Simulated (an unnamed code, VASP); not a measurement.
# Two plane-wave programs on Cu3O2

```
Cu O
1.0
     3.22008    0.00000    0.00000
    -1.61004    2.78867    0.00000
     0.00000    0.00000    6.48592
Cu O
3 2
Direct
  0.66667 0.33333 0.18098
  0.66667 0.33333 0.81902
  0.00000 0.00000 0.50000
  0.00000 0.00000 0.00000
  0.33333 0.66667 0.50000
```

Change from the starting cell: species swapped into the Co3Ge2 type (P-6m2, No. 187).

Alike in both runs: functional PBE; k mesh 6 × 6 × 4; occupations gaussian, width 0.1 eV; collinear spin.

The unnamed code relaxed the structure, and its values are those at the end. VASP's run is a single point on that final structure, the one shown.

|  | VASP | unnamed code |
| --- | --- | --- |
| version | VASP 6.6.1 | unnamed code |
| potentials or method | VASP PAW PBE potentials, release 64 (Cu, O) | scalar-relativistic, plane waves, PAW |
| plane-wave cutoff (eV) | 520 | 420 |
| valence electrons in the cell | 45 | 69 |

The unnamed code gave:

* gap on the k mesh at the Fermi level (eV): none
* pressure (GPa): 0.1
* rms of the force components (eV/Å): 0.006
* net moment per atom (μB): 0.11
* size of the moment on the site where the two differ most (μB): 0.18

What did VASP give for the same quantities?

gap on the k mesh at the Fermi level (eV): none; pressure (GPa): 0.5; rms of the force components (eV/Å): 0.013; net moment per atom (μB): 0.11; size of the moment on the site where the two differ most (μB): 0.17.

Site moments also hang on the region over which each program counts them. A gap of «none» marks a metal or a gap that the smearing closes. VASP's potentials hold 45 valence electrons a cell and the unnamed code's 69, so a difference there can come from the potentials and not from the codes.

The k mesh is coarse, so the values compare programs but aren't converged.

How long it took:

|  | unnamed code | VASP |
| --- | --- | --- |
| wall time | 258 s | not given |
| run on | 1 thread | 1 core |
| processor | Arm Neoverse V2 | Intel Xeon 6975P-C (Granite Rapids) |
| launch command | `dft run input.yaml --threads 1 --pin off --max-ram 2560MiB --backend cpu --events-out ev --progress --plain --runs-dir out` | `mpirun -np 1 vasp_std > vasp.out` |

Each run was timed once on a shared host, so it is rough. The unnamed code's time covers its whole relaxation, of 19 steps. The unnamed code was a development build. These times show the scale of the cost.
